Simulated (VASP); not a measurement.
# Mo (Im-3m) in VASP: single point with r2SCAN

Aim: the single point of Mo with r2SCAN.

Everything below comes from runs of VASP 6.6.1. Logs are shortened: lines on timing, memory, paths and dates and some standing lists are left out, and cuts for length are marked.

### Step 1. The cell of the first run

It takes space group Im-3m (No. 229, cubic). The conventional cell has a = 3.150 Å, b = 3.150 Å, c = 3.150 Å, α = 90.00°, β = 90.00°, γ = 90.00°. Within 3.6 Å of Mo (site symmetry m-3m) lie 14 Mo at 2.73 to 3.15 Å.

### Step 2. Single point, r2SCAN

Contents of POSCAR:

```
Mo
1.0
   -1.5752194239      1.5752194239      1.5752194239
    1.5752194239     -1.5752194239      1.5752194239
    1.5752194239      1.5752194239     -1.5752194239
Mo
1
Direct
    0.0000000000      0.0000000000      0.0000000000
```

Contents of INCAR.step1:

```
SYSTEM = Mo
PREC = Accurate
ENCUT = 520
ISMEAR = 0
SIGMA = 0.1
LREAL = .False.
LASPH = .True.
NELM = 60
NBANDS = 13
GGA = PE
ALGO = Normal
EDIFF = 1E-4
LWAVE = .True.
LCHARG = .False.
```

Contents of INCAR.step2:

```
SYSTEM = Mo
PREC = Accurate
ENCUT = 520
EDIFF = 1E-6
ISMEAR = 0
SIGMA = 0.1
LREAL = .False.
LASPH = .True.
NELM = 60
ALGO = Normal
ISIF = 2
LWAVE = .False.
LCHARG = .False.
METAGGA = R2SCAN
LMIXTAU = .True.
NBANDS = 13
ISTART = 1
```

Contents of KPOINTS:

```
Automatic mesh
0
Gamma
  18 18 18
  0 0 0
```

Potentials or basis: VASP PAW PBE potentials, release 64 (Mo_sv).

Command:

```
$ cat potpaw_PBE.64/Mo_sv/POTCAR > POTCAR
$ cp INCAR.step1 INCAR
$ mpirun -np 1 vasp_std > vasp.out
$ cp INCAR.step2 INCAR
$ mpirun -np 1 vasp_std > vasp.out
```

OUTCAR:

```text
SYSTEM = Mo
   PREC = Accurate
   ENCUT = 520
   EDIFF = 1E-6
   ISMEAR = 0
   LREAL = .False.
   LASPH = .True.
   NELM = 60
   ISIF = 2
   METAGGA = R2SCAN
   ISTART = 1

 ion  position               nearest neighbor table
   1  0.000  0.000  0.000-

  LATTYP: Found a body centered cubic cell.
 ALAT       =     3.1504388478

  Lattice vectors:

 A1 = (  -1.5752194239,   1.5752194239,   1.5752194239)
 A2 = (   1.5752194239,  -1.5752194239,   1.5752194239)
 A3 = (   1.5752194239,   1.5752194239,  -1.5752194239)

Analysis of symmetry for initial positions (statically):
=====================================================================
 Subroutine PRICEL returns:
 Original cell was already a primitive cell.

 Routine SETGRP: Setting up the symmetry group for a
 body centered cubic supercell.

 Subroutine GETGRP returns: Found 48 space group operations
 (whereof 48 operations were pure point group operations)
 out of a pool of 48 trial point group operations.

The static configuration has the point symmetry O_h .

Analysis of symmetry for dynamics (positions and initial velocities):
=====================================================================
 Subroutine PRICEL returns:
 Original cell was already a primitive cell.

 Routine SETGRP: Setting up the symmetry group for a
 body centered cubic supercell.

 Subroutine GETGRP returns: Found 48 space group operations
 (whereof 48 operations were pure point group operations)
 out of a pool of 48 trial point group operations.

The dynamic configuration has the point symmetry O_h .

 Subroutine INISYM returns: Found 48 space group operations
 (whereof 48 operations are pure point group operations),
 and found     1 'primitive' translations

----------------------------------------------------------------------------------------

                                     Primitive cell

  volume of cell :      15.6345

  direct lattice vectors                    reciprocal lattice vectors
    -1.575219424  1.575219424  1.575219424     0.000000000  0.317416096  0.317416096
     1.575219424 -1.575219424  1.575219424     0.317416096  0.000000000  0.317416096
     1.575219424  1.575219424 -1.575219424     0.317416096  0.317416096  0.000000000

  length of vectors
     2.728360075  2.728360075  2.728360075     0.448894148  0.448894148  0.448894148

  position of ions in fractional coordinates (direct lattice)
     0.000000000  0.000000000  0.000000000

  ion indices of the primitive-cell ions
   primitive index   ion index
                 1           1

----------------------------------------------------------------------------------------

 KPOINTS: Automatic mesh

Automatic generation of k-mesh.
 Grid dimensions read from file:
 generate k-points for:   18   18   18

 Generating k-lattice:

  Cartesian coordinates                     Fractional coordinates (reciprocal lattice)
     0.000000000  0.017634228  0.017634228     0.055555556  0.000000000  0.000000000
     0.017634228  0.000000000  0.017634228     0.000000000  0.055555556  0.000000000
     0.017634228  0.017634228  0.000000000     0.000000000  0.000000000  0.055555556

  Length of vectors
     0.024938564  0.024938564  0.024938564

  Shift w.r.t. Gamma in fractional coordinates (k-lattice)
     0.000000000  0.000000000  0.000000000

 Subroutine IBZKPT returns following result:
 ===========================================

 Found    195 irreducible k-points:

 Following reciprocal coordinates:
            Coordinates               Weight
  0.000000  0.000000  0.000000      1.000000
  0.055556  0.000000  0.000000     12.000000
  0.111111  0.000000  0.000000     12.000000
  0.166667  0.000000  0.000000     12.000000
  0.222222  0.000000  0.000000     12.000000
  0.277778  0.000000  0.000000     12.000000
[... 16 lines left out ...]
  0.333333  0.111111 -0.000000     48.000000
  0.388889  0.111111 -0.000000     48.000000
 [... further k-points ...]
   k-points           NKPTS =    195   k-points in BZ     NKDIM =    195   number of bands    NBANDS=     13
   number of dos      NEDOS =    301   number of ions     NIONS =      1
   total plane-waves  NPLWV =   8000
   dimension x,y,z NGX =    20 NGY =   20 NGZ =   20
   dimension x,y,z NGXF=    40 NGYF=   40 NGZF=   40
   ions per type =               1
   NGX,Y,Z   is equivalent  to a cutoff of  12.19, 12.19, 12.19 a.u.
   NGXF,Y,Z  is equivalent  to a cutoff of  24.37, 24.37, 24.37 a.u.
 SYSTEM =  Mo
   PREC   = accura    normal or accurate (medium, high low for compatibility)
   ISTART =      1    job   : 0-new  1-cont  2-samecut
   ICHARG =      0    charge: 1-file 2-atom 10-const
   ISPIN  =      1    spin polarized calculation?
   LNONCOLLINEAR =      F non collinear calculations
   LSORBIT =      F    spin-orbit coupling
   LASPH  =      T    aspherical Exc in radial PAW
   ENCUT  =  520.0 eV  38.22 Ry    6.18 a.u.   5.07  5.07  5.07*2*pi/ulx,y,z
   NELM   =     60;   NELMIN=  2; NELMDL=  0     # of ELM steps
   EDIFF  = 0.1E-05   stopping-criterion for ELM
   LREAL  =      F    real-space projection
   EDIFFG = 0.1E-04   stopping-criterion for IOM
   NSW    =      0    number of steps for IOM
   IBRION =     -1    ionic relax: 0-MD 1-quasi-New 2-CG
   NFREE  =      0    steps in history (QN), initial steepest desc. (CG)
   ISIF   =      2    stress and relaxation
   ISYM   =      2    0-nonsym 1-usesym 2-fastsym
   POTIM  = 0.5000    time-step for ionic-motion
   TEBEG  =    0.0;   TEEND  =   0.0 temperature during run
   PSTRESS=    0.0 pullay stress
   NELECT =      14.0000    total number of electrons
   NUPDOWN=      -1.0000    fix difference up-down
   EMIN   =  10.00;   EMAX   =-10.00  energy-range for DOS
   EFERMI =   0.00;   METHOD = LEGACY
   ISMEAR =     0;   SIGMA  =   0.10  broadening in eV -4-tet -1-fermi 0-gaus
   EFERMI_NEDOS =   21; number of points for ismear=-14 and -15
   IALGO  =     38    algorithm
   IMIX   =      4    mixing-type and parameters
     AMIX     =   0.40;   BMIX     =  1.00
     AMIX_MAG =   1.60;   BMIX_MAG =  1.00
  volume/ion in A,a.u.               =      15.63       105.51
  Fermi-wavevector in a.u.,A,eV,Ry     =   1.577937  2.981869 33.876964  2.489887
  Thomas-Fermi vector in A             =   2.678544
   LORBIT       =      0    0 simple, 1 ext, 2 COOP (PROOUT), +10 PAW based schemes
   METAGGA = R2SCAN    functional components
   LHFCALC =     F    Hartree Fock is set to
   AEXX    =    0.0000 exact exchange contribution
   IVDW    =     0    specifies the selected vdW correction
   LEPSILON=     F    determine dielectric tensor
   LRPA    =     F    only Hartree local field effects (RPA)
 non-spin polarized calculation
 Gauss-broadening in eV      SIGMA  =   0.10
  energy-cutoff  :      520.00
  volume of cell :       15.63
 maximum number of plane-waves:       434
   NGX = 11   NGY = 11   NGZ = 11

 number of electron      14.0000002 magnetization

 Free energy of the ion-electron system (eV)
  ---------------------------------------------------
  ext. energy  EPLUGINS =         0.00000000
  ---------------------------------------------------
  free energy    TOTEN  =       -26.07726723 eV

  energy without entropy =      -26.07444818  energy(sigma->0) =      -26.07585771

 E-fermi :  12.5594     XC(G=0): -14.6358

 val. band max:       12.5529993445   @ k =  -0.3889   0.4444   0.2778
 cond. band min:      12.5943453241   @ k =   0.3889   0.1111   0.0556
 fundamental gap:      0.0413459797
 Fermi energy:        12.5593649126

 k-point     1 :       0.0000    0.0000    0.0000
  band No.  band energies     occupation
      1     -50.6783      2.00000
      2     -23.1503      2.00000
      3     -23.1503      2.00000
      4     -23.1503      2.00000
      5       4.8845      2.00000
      6      11.1240      2.00000
      7      11.1240      2.00000
      8      11.1240      2.00000
      9      14.4585      0.00000
     10      14.4585      0.00000
     11      28.0415      0.00000
     12      28.0415      0.00000
     13      28.0415      0.00000

 k-point     2 :       0.0556    0.0000    0.0000
  band No.  band energies     occupation
      1     -50.6696      2.00000
      2     -23.1990      2.00000
      3     -23.1652      2.00000
      4     -23.1506      2.00000
      5       5.0288      2.00000
      6      11.0415      2.00000
      7      11.1099      2.00000
      8      11.2581      2.00000
      9      14.3339      0.00000
     10      14.4594      0.00000
     11      28.1497      0.00000
     12      28.2840      0.00000
     13      28.3232      0.00000

 k-point     3 :       0.1111    0.0000    0.0000
  band No.  band energies     occupation
      1     -50.6447      2.00000
      2     -23.3381      2.00000
      3     -23.2079      2.00000
      4     -23.1517      2.00000
      5       5.4408      2.00000
      6      10.8125      2.00000
      7      11.0502      2.00000
      8      11.6548      2.00000
      9      14.0572      0.00000
     10      14.4678      0.00000
     11      28.4075      0.00000
     12      28.9903      0.00000
     13      29.0188      0.00000

 k-point     4 :       0.1667    0.0000    0.0000
  band No.  band energies     occupation
      1     -50.6064      2.00000
      2     -23.5474      2.00000
      3     -23.2728      2.00000
      4     -23.1533      2.00000
      5       6.0492      2.00000
      6      10.4833      2.00000
      7      10.9283      2.00000
      8      12.2967      1.99980
      9      13.8338      0.00000
     10      14.4980      0.00000
     11      28.5875      0.00000
     12      29.6970      0.00000
     13      30.1054      0.00000

 k-point     5 :       0.2222    0.0000    0.0000
  band No.  band energies     occupation
      1     -50.5590      2.00000
      2     -23.7985      2.00000
      3     -23.3514      2.00000
      4     -23.1553      2.00000
      5       6.7026      2.00000
      6      10.1093      2.00000
      7      10.8431      2.00000
      8      13.1530      0.00000
      9      13.7996      0.00000
     10      14.5647      0.00000
     11      28.3467      0.00000
     12      29.7494      0.00000
     13      31.5563      0.00000
[... 257 lines left out ...]
 k-point    22 :       0.2778    0.1111    0.0000
  band No.  band energies     occupation
      1     -50.4471      2.00000
      2     -24.2956      2.00000
      3     -23.5433      2.00000
      4     -23.2222      2.00000
      5       7.6434      2.00000
      6       9.4833      2.00000
      7      11.0763      2.00000
      8      13.8741      0.00000
      9      15.0811      0.00000
     10      16.0896      0.00000
     11      26.8775      0.00000
     12      27.8083      0.00000
     13      32.6925      0.00000

 k-point    23 :       0.3333    0.1111   -0.0000
  band No.  band energies     occupation
      1     -50.4098      2.00000
      2     -24.4577      2.00000
      3     -23.6194      2.00000
      4     -23.2257      2.00000
      5       7.5227      2.00000
      6       9.2625      2.00000
      7      11.8580      2.00000
      8      14.1507      0.00000
      9      15.2483      0.00000
     10      17.2425      0.00000
     11      25.8404      0.00000
     12      26.6347      0.00000
     13      31.3897      0.00000

 k-point    24 :       0.3889    0.1111   -0.0000
  band No.  band energies     occupation
      1     -50.3854      2.00000
      2     -24.5621      2.00000
      3     -23.6691      2.00000
      4     -23.2278      2.00000
      5       7.3838      2.00000
      6       9.1270      2.00000
      7      12.5202      1.42019
      8      14.2889      0.00000
      9      15.4821      0.00000
     10      18.1468      0.00000
     11      24.8682      0.00000
     12      25.9240      0.00000
     13      30.4336      0.00000

 [... further k-points ...]

------------------------ aborting loop because EDIFF is reached ----------------------------------------

  FORCE on cell =-STRESS in cart. coord.  units (eV):
  Direction    XX          YY          ZZ          XY          YZ          ZX
  --------------------------------------------------------------------------------------
  -------------------------------------------------------------------------------------
  Total        0.1103871      0.1103871      0.1103871     -0.0000000     -0.0000000      0.0000000
  in kB       11.3121648     11.3121648     11.3121648     -0.0000000     -0.0000000      0.0000000
  external PRESSURE =      11.3121648 kB  Pullay stress =       0.0000000 kB

 VOLUME and BASIS-vectors are now :
 -----------------------------------------------------------------------------
  energy-cutoff  :      520.00
  volume of cell :       15.63
      direct lattice vectors                 reciprocal lattice vectors
    -1.575219424  1.575219424  1.575219424     0.000000000  0.317416096  0.317416096
     1.575219424 -1.575219424  1.575219424     0.317416096  0.000000000  0.317416096
     1.575219424  1.575219424 -1.575219424     0.317416096  0.317416096  0.000000000

 POSITION                                       TOTAL-FORCE (eV/Angst)
 -----------------------------------------------------------------------------------
      0.00000      0.00000      0.00000         0.000000     -0.000000      0.000000
 -----------------------------------------------------------------------------------
    total drift:                                0.000000     -0.000000      0.000000

  FREE ENERGIE OF THE ION-ELECTRON SYSTEM (eV)
  ---------------------------------------------------
  free  energy   TOTEN  =       -26.0772672295 eV

  energy  without entropy=      -26.0744481826  energy(sigma->0) =      -26.07585771
```

Run time: 3.2 min. Hardware: 1 thread of Intel Xeon 8259CL, shared host; peak memory 0.16 GiB.

Results:

| Item | Value |
| --- | --- |
| Free energy | -26.0773 eV |
| Pressure | 1.1 GPa |
| Band gap on the k mesh | zero (bands 7 and 8 overlap by 5.56 eV) |

Levels at points of the mesh, in eV from the Fermi level:
```
           k point  band 5  band 6  band 7  band 8  band 9  band 10
(0.00, 0.00, 0.00)   -7.67   -1.44   -1.44   -1.44    1.90     1.90
(0.50, 0.00, 0.00)   -5.61   -3.60    1.57    1.88    2.58     4.91
(0.50, 0.50, 0.50)   -5.66   -5.66    4.13    4.13    4.13     9.46
```

Caveat: the PAW data sets were made with another functional, which shifts forces and pressure a little.

The gap in the log of VASP goes by the Fermi energy; the results here count the filled bands.